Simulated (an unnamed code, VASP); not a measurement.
## SiO2: VASP beside the unnamed code

```
Si O
1.0
     4.27980    0.00000    0.00000
     0.00000    4.27980    0.00000
     0.00000    0.00000    2.46970
Si O
2 4
Direct
  0.50000 0.50000 0.50000
  0.00000 0.00000 0.00000
  0.69443 0.69443 0.00000
  0.19443 0.80557 0.50000
  0.30557 0.30557 0.00000
  0.80557 0.19443 0.50000
```

Alike in both runs: task single point; functional LDA; k mesh 6 × 6 × 8; occupations gaussian, width 0.05 eV; no spin polarisation.

```csv
,VASP,unnamed code
version,VASP 6.6.1,unnamed code
potentials or method,"VASP PAW LDA potentials, release 64 (Si, O_h)","scalar-relativistic, plane waves, PAW"
plane-wave cutoff (eV),1340,520
valence electrons in the cell,32,32
```

```csv
,VASP,unnamed code,unnamed code less VASP
gap on the k mesh at the Fermi level (eV),6.27,6.26,-0.012
least direct gap on the mesh (eV),6.27,6.26,-0.012
pressure (GPa),13.5,12.9,-0.61
"traceless stress, the component that is largest in VASP (GPa)",40.65,40.23,-0.416
rms of the force components (eV/Å),0.201,0.220,+0.0191
```

The unnamed code warns that its potentials were made for another functional, while VASP's fit it. LDA's correlation is that of Perdew and Zunger in VASP and of Perdew and Wang (1992) in the unnamed code. Atom by atom the forces differ by 0.019 eV/Å (rms over components).

Run times:

|  | VASP | unnamed code |
| --- | --- | --- |
| wall time | not given | 4.7 s |
| run on | 1 core | 2 threads |
| processor | AMD EPYC 7R43 (Zen 3) | Arm Neoverse N1 |
| launch command | `mpirun -np 1 vasp_std > vasp.out` | `dft run input.yaml --threads 2 --pin off --max-ram 4096MiB --backend cpu --events-out ev --progress --plain --runs-dir out` |

Each time is that of a single run on a shared host, so it is rough. A run may also have computed things that aren't shown. The unnamed code was a development build.
